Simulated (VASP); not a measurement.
Runs of VASP 6.6.1 on BeS. The structure is that of space group F-43m (No. 216), or close to it. The cells are those of the table. 

| level | cell | k mesh | smearing | gap on the mesh (eV) | pressure (GPa) |
| --- | --- | --- | --- | --- | --- |
| r2SCAN | a = 3.443 Å, angles 60.0°, 2 atoms | 10 × 10 × 10 | gaussian 0.01 eV | 3.60 | 0.3 |
| PBE | a = 3.443 Å, angles 60.0°, 2 atoms | 6 × 6 × 6 | gaussian 0.01 eV | 3.14 | (b) |
| PBE | a = 3.425, b = 3.425, c = 3.443 Å, angles 59.8, 59.8, 60.3°, 2 atoms | 6 × 6 × 6 | gaussian 0.01 eV | 3.03 | 1.5 |
| r2SCAN | a = 3.408 Å, angles 60.0°, 2 atoms | 10 × 10 × 10 | gaussian 0.01 eV | 3.53 | 3.4 |
| PBE | a = 3.615 Å, angles 60.0°, 2 atoms | 10 × 10 × 10 | fermi-dirac 0.02 eV | 3.41 | -10.0 |
| PBE | a = 3.408 Å, angles 60.0°, 2 atoms | 6 × 6 × 6 | gaussian 0.01 eV | 3.07 | 3.5 |
| PBE | a = 3.408 Å, angles 60.0°, 2 atoms | 10 × 10 × 10 | fermi-dirac 0.02 eV | 3.07 | 3.5 |
| r2SCAN | a = 3.615 Å, angles 60.0°, 2 atoms | 10 × 10 × 10 | gaussian 0.01 eV | 3.87 | (a) |
| PBE | a = 3.443, b = 3.400, c = 3.400 Å, angles 60.8, 59.6, 59.6°, 2 atoms | 6 × 6 × 6 | gaussian 0.01 eV | 2.86 | 3.0 |
| PBE | a = 3.458 Å, angles 62.4°, 2 atoms | 6 × 6 × 6 | gaussian 0.01 eV | 3.05 | -4.8 |
| PBE | a = 3.615 Å, angles 60.0°, 2 atoms | 6 × 6 × 6 | gaussian 0.01 eV | 3.41 | -10.0 |
| PBE | a = 3.443 Å, angles 60.0°, 2 atoms | 10 × 10 × 10 | fermi-dirac 0.02 eV | 3.14 | 0.4 |

Alike in all rows: task single point; potentials or basis VASP PAW PBE potentials, release 64 (Be, S); no spin polarisation; cutoff (eV) 520.

Q: Fill in the values left out.

A: (a) -10.7; (b) 0.5.

Caveats: the PAW data sets were made with another functional, which shifts forces and pressure a little (some runs).

A k mesh can miss the band edges.

Wall times with 2 atoms in the input: PBE single point (9 runs), 8.3 to 26 s each; r2SCAN single point (3 runs), 1.7 to 2.2 min each. They ran on one MPI rank of Intel Xeon 8259CL. Launch command: `mpirun -np 1 vasp_std > vasp.out`. Each time covers all that its run computed. The hosts were shared with other jobs.
